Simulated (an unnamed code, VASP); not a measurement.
# TaW5: VASP beside the unnamed code

```
Ta W
1.0
     3.19920    0.00000    0.00000
     0.00000    3.19920    0.00000
     0.00000    0.00000    9.63230
Ta W
1 5
Direct
  0.50000 0.50000 0.50000
  0.00000 0.00000 0.00000
  0.50000 0.50000 0.16530
  0.00000 0.00000 0.32847
  0.00000 0.00000 0.67153
  0.50000 0.50000 0.83470
```

Alike in both runs: functional PBE; k mesh 12 × 12 × 4; occupations fermi-dirac, width 0.15 eV; no spin polarisation.

The unnamed code relaxed the structure, and its values are those at the end. VASP's run is a single point on that final structure, the one shown.

|  | VASP | unnamed code |
| --- | --- | --- |
| version | VASP 6.6.1 | unnamed code |
| potentials or method | VASP PAW PBE potentials, release 64 (Ta_pv, W_sv) | scalar-relativistic, plane waves, PAW |
| plane-wave cutoff (eV) | 500 | 420 |
| valence electrons in the cell | 81 | 83 |

|  | VASP | unnamed code | unnamed code less VASP |
| --- | --- | --- | --- |
| gap on the k mesh at the Fermi level (eV) | none | none | - |
| pressure (GPa) | 0.4 | 0.0 | -0.41 |
| rms of the force components (eV/Å) | 0.004 | 0.000 | -0.0041 |

A gap of «none» marks a metal or a gap that the smearing closes. The functional is the same, so the differences come from potentials, cutoffs and numerics. VASP's potentials hold 81 valence electrons a cell and the unnamed code's 83, so a difference there can come from the potentials and not from the codes.

Neither program's run includes spin-orbit coupling.

Run times:

|  | VASP | unnamed code |
| --- | --- | --- |
| wall time | not given | 30 s |
| run on | 1 core | 4 threads |
| processor | virtual AMD Turin | Intel Xeon Platinum 8259CL (Skylake/Cascade Lake) |
| launch command | `mpirun -np 1 vasp_std > vasp.out` | `dft run input.yaml --threads 4 --pin off --max-ram 8192MiB --backend cpu --events-out ev --progress --plain --runs-dir out` |

Each run was timed once on a shared host, so it is rough. The unnamed code's time covers its whole relaxation, of 5 steps. The unnamed code was a development build.
